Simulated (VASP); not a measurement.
# Ta3SnO4 (Pm-3m) in VASP: single point with PBE

Aim: the single point of Ta3SnO4 with PBE.

All numbers are computed with VASP 6.6.1; they aren't measurements. Logs are shortened: lines on timing, memory, paths and dates and some standing lists are left out, and cuts for length are marked.

### 1 The cell of the first run

The structure is cubic, space group Pm-3m (No. 221). The conventional cell has a = 4.636 Å, b = 4.636 Å, c = 4.636 Å, α = 90.00°, β = 90.00°, γ = 90.00°. Within 3.1 Å of Ta (site symmetry 4/mmm) lie 6 O at 2.32 Å. Sn (site symmetry m-3m) has 6 O at 2.32 Å within 3.1 Å. O (site symmetry 4/mmm) has 4 Ta at 2.32 Å and 2 Sn at 2.32 Å within 3.1 Å. O (site symmetry m-3m) has 6 Ta at 2.32 Å within 3.1 Å.

### 2 Single point, PBE

INCAR reads:

```
ALGO = Normal
EDIFF = 1E-6
ENCUT = 600
GGA = PE
GGA_COMPAT = F
ISIF = 2
ISMEAR = -5
LASPH = T
LCHARG = F
LREAL = F
LWAVE = F
NBANDS = 46
NELM = 120
PREC = Accurate
SIGMA = 0.1
```

KPOINTS reads:

```
k-points
0
Gamma
  8 8 8
```

POSCAR reads:

```
Ta3SnO4
1.0
    4.6361260874      0.0000000000      0.0000000000
    0.0000000000      4.6361260874      0.0000000000
    0.0000000000      0.0000000000      4.6361260874
Ta Sn O
3 1 4
Direct
    0.0000000000      0.5000000000      0.5000000000
    0.5000000000      0.0000000000      0.5000000000
    0.5000000000      0.5000000000      0.0000000000
    0.0000000000      0.0000000000      0.0000000000
    0.5000000000      0.0000000000      0.0000000000
    0.5000000000      0.5000000000      0.5000000000
    0.0000000000      0.0000000000      0.5000000000
    0.0000000000      0.5000000000      0.0000000000
```

Potentials or basis: VASP PAW PBE potentials, release 64 (Ta_pv, Sn_d, O).

Command:

```
cat potpaw_PBE.64/Ta_pv/POTCAR potpaw_PBE.64/Sn_d/POTCAR potpaw_PBE.64/O/POTCAR > POTCAR
mpirun -np 1 vasp_std > vasp.out
```

OUTCAR:

```text
EDIFF = 1E-6
   ENCUT = 600
   GGA = PE
   ISIF = 2
   ISMEAR = -5
   LASPH = T
   LREAL = F
   NELM = 120
   PREC = Accurate

 ion  position               nearest neighbor table
   1  0.000  0.500  0.500-   6 2.32   7 2.32   8 2.32   8 2.32   7 2.32   6 2.32   3 3.28   4 3.28
                             2 3.28   2 3.28   4 3.28   3 3.28   4 3.28   2 3.28   3 3.28   4 3.28
   2  0.500  0.000  0.500-   5 2.32   6 2.32   7 2.32   5 2.32   6 2.32   7 2.32   3 3.28   4 3.28
                             1 3.28   1 3.28   3 3.28   3 3.28   3 3.28   1 3.28   4 3.28   4 3.28
   3  0.500  0.500  0.000-   5 2.32   6 2.32   8 2.32   6 2.32   5 2.32   8 2.32   1 3.28   2 3.28
                             1 3.28   2 3.28   4 3.28   2 3.28   2 3.28   1 3.28   4 3.28   4 3.28
   4  0.000  0.000  0.000-   5 2.32   7 2.32   8 2.32   7 2.32   8 2.32   5 2.32   1 3.28   2 3.28
                             1 3.28   1 3.28   3 3.28   2 3.28   1 3.28   2 3.28   3 3.28   3 3.28
   5  0.500  0.000  0.000-   2 2.32   3 2.32   4 2.32   2 2.32   3 2.32   4 2.32
   6  0.500  0.500  0.500-   1 2.32   2 2.32   3 2.32   3 2.32   2 2.32   1 2.32
   7  0.000  0.000  0.500-   1 2.32   2 2.32   4 2.32   4 2.32   1 2.32   2 2.32
   8  0.000  0.500  0.000-   1 2.32   3 2.32   4 2.32   1 2.32   4 2.32   3 2.32

  LATTYP: Found a simple cubic cell.
 ALAT       =     4.6361260874

  Lattice vectors:

 A1 = (   4.6361260874,   0.0000000000,   0.0000000000)
 A2 = (   0.0000000000,   4.6361260874,   0.0000000000)
 A3 = (   0.0000000000,   0.0000000000,   4.6361260874)

Analysis of symmetry for initial positions (statically):
=====================================================================
 Subroutine PRICEL returns:
 Original cell was already a primitive cell.

 Routine SETGRP: Setting up the symmetry group for a
 simple cubic supercell.

 Subroutine GETGRP returns: Found 48 space group operations
 (whereof 48 operations were pure point group operations)
 out of a pool of 48 trial point group operations.

The static configuration has the point symmetry O_h .

Analysis of symmetry for dynamics (positions and initial velocities):
=====================================================================
 Subroutine PRICEL returns:
 Original cell was already a primitive cell.

 Routine SETGRP: Setting up the symmetry group for a
 simple cubic supercell.

 Subroutine GETGRP returns: Found 48 space group operations
 (whereof 48 operations were pure point group operations)
 out of a pool of 48 trial point group operations.

The dynamic configuration has the point symmetry O_h .

 Subroutine INISYM returns: Found 48 space group operations
 (whereof 48 operations are pure point group operations),
 and found     1 'primitive' translations

----------------------------------------------------------------------------------------

                                     Primitive cell

  volume of cell :      99.6473

  direct lattice vectors                    reciprocal lattice vectors
     4.636126087  0.000000000  0.000000000     0.215697326  0.000000000  0.000000000
     0.000000000  4.636126087  0.000000000     0.000000000  0.215697326  0.000000000
     0.000000000  0.000000000  4.636126087     0.000000000  0.000000000  0.215697326

  length of vectors
     4.636126087  4.636126087  4.636126087     0.215697326  0.215697326  0.215697326

  position of ions in fractional coordinates (direct lattice)
     0.000000000  0.500000000  0.500000000
     0.500000000  0.000000000  0.500000000
     0.500000000  0.500000000  0.000000000
     0.000000000  0.000000000  0.000000000
     0.500000000  0.000000000  0.000000000
     0.500000000  0.500000000  0.500000000
     0.000000000  0.000000000  0.500000000
     0.000000000  0.500000000  0.000000000

  ion indices of the primitive-cell ions
   primitive index   ion index
                 1           1
                 2           2
                 3           3
                 4           4
                 5           5
                 6           6
                 7           7
                 8           8

----------------------------------------------------------------------------------------

 KPOINTS: k-points

Automatic generation of k-mesh.
 Grid dimensions read from file:
 generate k-points for:    8    8    8

 Generating k-lattice:

  Cartesian coordinates                     Fractional coordinates (reciprocal lattice)
     0.026962166  0.000000000  0.000000000     0.125000000  0.000000000  0.000000000
     0.000000000  0.026962166  0.000000000     0.000000000  0.125000000  0.000000000
     0.000000000  0.000000000  0.026962166     0.000000000  0.000000000  0.125000000

  Length of vectors
     0.026962166  0.026962166  0.026962166

  Shift w.r.t. Gamma in fractional coordinates (k-lattice)
     0.000000000  0.000000000  0.000000000

 TETIRR: Found    250 inequivalent tetrahedra from     3072

 Subroutine IBZKPT returns following result:
 ===========================================

 Found     35 irreducible k-points:

 Following reciprocal coordinates:
            Coordinates               Weight
  0.000000  0.000000  0.000000      1.000000
  0.125000  0.000000  0.000000      6.000000
  0.250000  0.000000  0.000000      6.000000
  0.375000  0.000000  0.000000      6.000000
  0.500000  0.000000  0.000000      3.000000
  0.125000  0.125000  0.000000     12.000000
[... 16 lines left out ...]
  0.375000  0.375000  0.125000     24.000000
  0.500000  0.375000  0.125000     24.000000
 [... further k-points ...]
   k-points           NKPTS =     35   k-points in BZ     NKDIM =     35   number of bands    NBANDS=     46
   number of dos      NEDOS =    301   number of ions     NIONS =      8
   total plane-waves  NPLWV =  64000
   dimension x,y,z NGX =    40 NGY =   40 NGZ =   40
   dimension x,y,z NGXF=    80 NGYF=   80 NGZF=   80
   ions per type =               3   1   4
   NGX,Y,Z   is equivalent  to a cutoff of  14.34, 14.34, 14.34 a.u.
   NGXF,Y,Z  is equivalent  to a cutoff of  28.69, 28.69, 28.69 a.u.
 SYSTEM =  unknown system
   PREC   = accura    normal or accurate (medium, high low for compatibility)
   ISTART =      0    job   : 0-new  1-cont  2-samecut
   ICHARG =      2    charge: 1-file 2-atom 10-const
   ISPIN  =      1    spin polarized calculation?
   LNONCOLLINEAR =      F non collinear calculations
   LSORBIT =      F    spin-orbit coupling
   LASPH  =      T    aspherical Exc in radial PAW
   ENCUT  =  600.0 eV  44.10 Ry    6.64 a.u.   9.26  9.26  9.26*2*pi/ulx,y,z
   NELM   =    120;   NELMIN=  2; NELMDL= -5     # of ELM steps
   EDIFF  = 0.1E-05   stopping-criterion for ELM
   LREAL  =      F    real-space projection
   EDIFFG = 0.1E-04   stopping-criterion for IOM
   NSW    =      0    number of steps for IOM
   IBRION =     -1    ionic relax: 0-MD 1-quasi-New 2-CG
   NFREE  =      0    steps in history (QN), initial steepest desc. (CG)
   ISIF   =      2    stress and relaxation
   ISYM   =      2    0-nonsym 1-usesym 2-fastsym
   POTIM  = 0.5000    time-step for ionic-motion
   TEBEG  =    0.0;   TEEND  =   0.0 temperature during run
   PSTRESS=    0.0 pullay stress
   NELECT =      71.0000    total number of electrons
   NUPDOWN=      -1.0000    fix difference up-down
   EMIN   =  10.00;   EMAX   =-10.00  energy-range for DOS
   EFERMI =   0.00;   METHOD = LEGACY
   ISMEAR =    -5;   SIGMA  =   0.10  broadening in eV -4-tet -1-fermi 0-gaus
   EFERMI_NEDOS =   21; number of points for ismear=-14 and -15
   IALGO  =     38    algorithm
   IMIX   =      4    mixing-type and parameters
     AMIX     =   0.40;   BMIX     =  1.00
     AMIX_MAG =   1.60;   BMIX_MAG =  1.00
  volume/ion in A,a.u.               =      12.46        84.06
  Fermi-wavevector in a.u.,A,eV,Ry     =   1.462196  2.763151 29.089505  2.138018
  Thomas-Fermi vector in A             =   2.578438
   LORBIT       =      0    0 simple, 1 ext, 2 COOP (PROOUT), +10 PAW based schemes
   GGA     = PE    functional components
   LHFCALC =     F    Hartree Fock is set to
   AEXX    =    0.0000 exact exchange contribution
   IVDW    =     0    specifies the selected vdW correction
   LEPSILON=     F    determine dielectric tensor
   LRPA    =     F    only Hartree local field effects (RPA)
 non-spin polarized calculation
 Fermi weights with tetrahedron method with Bloechl corrections
  energy-cutoff  :      600.00
  volume of cell :       99.65
 maximum number of plane-waves:      3362
 NGX is ok and might be reduce to    40

 number of electron      70.9999997 magnetization

 Free energy of the ion-electron system (eV)
  ---------------------------------------------------
  ext. energy  EPLUGINS =         0.00000000
  ---------------------------------------------------
  free energy    TOTEN  =       -63.74568598 eV

  energy without entropy =      -63.74568598  energy(sigma->0) =      -63.74568598

 E-fermi :   8.9182     XC(G=0): -12.4941

 val. band max:        9.0277432064   @ k =   0.5000   0.5000   0.5000
 cond. band min:       8.7893204972   @ k =   0.5000   0.1250   0.1250
 fundamental gap:     -0.2384227092
 Fermi energy:         8.9181762223

 k-point     1 :       0.0000    0.0000    0.0000
  band No.  band energies     occupation
      1     -27.3990      2.00000
      2     -27.3990      2.00000
      3     -27.3990      2.00000
      4     -27.1936      2.00000
      5     -27.1936      2.00000
      6     -27.1935      2.00000
[... 38 lines left out ...]
     45      11.6567      0.00000
     46      11.6567      0.00000

 k-point     2 :       0.1250    0.0000    0.0000
  band No.  band energies     occupation
      1     -27.3931      2.00000
      2     -27.3931      2.00000
      3     -27.3913      2.00000
      4     -27.1962      2.00000
      5     -27.1953      2.00000
      6     -27.1953      2.00000
[... 1070 lines left out ...]
 k-point    24 :       0.5000    0.3750    0.1250
  band No.  band energies     occupation
      1     -27.4651      2.00000
      2     -27.3670      2.00000
      3     -27.2828      2.00000
      4     -27.2823      2.00000
      5     -27.2534      2.00000
      6     -27.1711      2.00000
[... 38 lines left out ...]
     45      12.1628      0.00000
     46      12.6648      0.00000

 [... further k-points ...]

------------------------ aborting loop because EDIFF is reached ----------------------------------------

  FORCE on cell =-STRESS in cart. coord.  units (eV):
  Direction    XX          YY          ZZ          XY          YZ          ZX
  --------------------------------------------------------------------------------------
  -------------------------------------------------------------------------------------
  Total        0.1253499      0.1253499      0.1253499     -0.0000000      0.0000000     -0.0000000
  in kB        2.0154349      2.0154349      2.0154349     -0.0000000      0.0000000     -0.0000000
  external PRESSURE =       2.0154349 kB  Pullay stress =       0.0000000 kB

 VOLUME and BASIS-vectors are now :
 -----------------------------------------------------------------------------
  energy-cutoff  :      600.00
  volume of cell :       99.65
      direct lattice vectors                 reciprocal lattice vectors
     4.636126087  0.000000000  0.000000000     0.215697326  0.000000000  0.000000000
     0.000000000  4.636126087  0.000000000     0.000000000  0.215697326  0.000000000
     0.000000000  0.000000000  4.636126087     0.000000000  0.000000000  0.215697326

 POSITION                                       TOTAL-FORCE (eV/Angst)
 -----------------------------------------------------------------------------------
      0.00000      2.31806      2.31806         0.000000      0.000000      0.000000
      2.31806      0.00000      2.31806         0.000000      0.000000      0.000000
      2.31806      2.31806      0.00000         0.000000      0.000000      0.000000
      0.00000      0.00000      0.00000         0.000000      0.000000      0.000000
      2.31806      0.00000      0.00000         0.000000      0.000000      0.000000
      2.31806      2.31806      2.31806         0.000000      0.000000      0.000000
      0.00000      0.00000      2.31806         0.000000      0.000000      0.000000
      0.00000      2.31806      0.00000         0.000000      0.000000      0.000000
 -----------------------------------------------------------------------------------
    total drift:                                0.000000      0.000000     -0.000000

  FREE ENERGIE OF THE ION-ELECTRON SYSTEM (eV)
  ---------------------------------------------------
  free  energy   TOTEN  =       -63.7456859833 eV

  energy  without entropy=      -63.7456859833  energy(sigma->0) =      -63.74568598
```

It took 5.7 min on 1 thread of Intel Xeon 8481C, shared host; peak memory 0.35 GiB.

What came out:

* Free energy: -63.7457 eV
* Pressure: 0.2 GPa
* Band gap on the k mesh: zero (an odd number of electrons rules out a gap without spin polarisation)

Caveat: spin-orbit coupling is left out, which moves the levels of the heavy elements; an odd number of electrons without spin polarisation forces a metal; a magnetic or distorted state may lie lower; tetrahedron occupations give inexact forces and stress in metals.
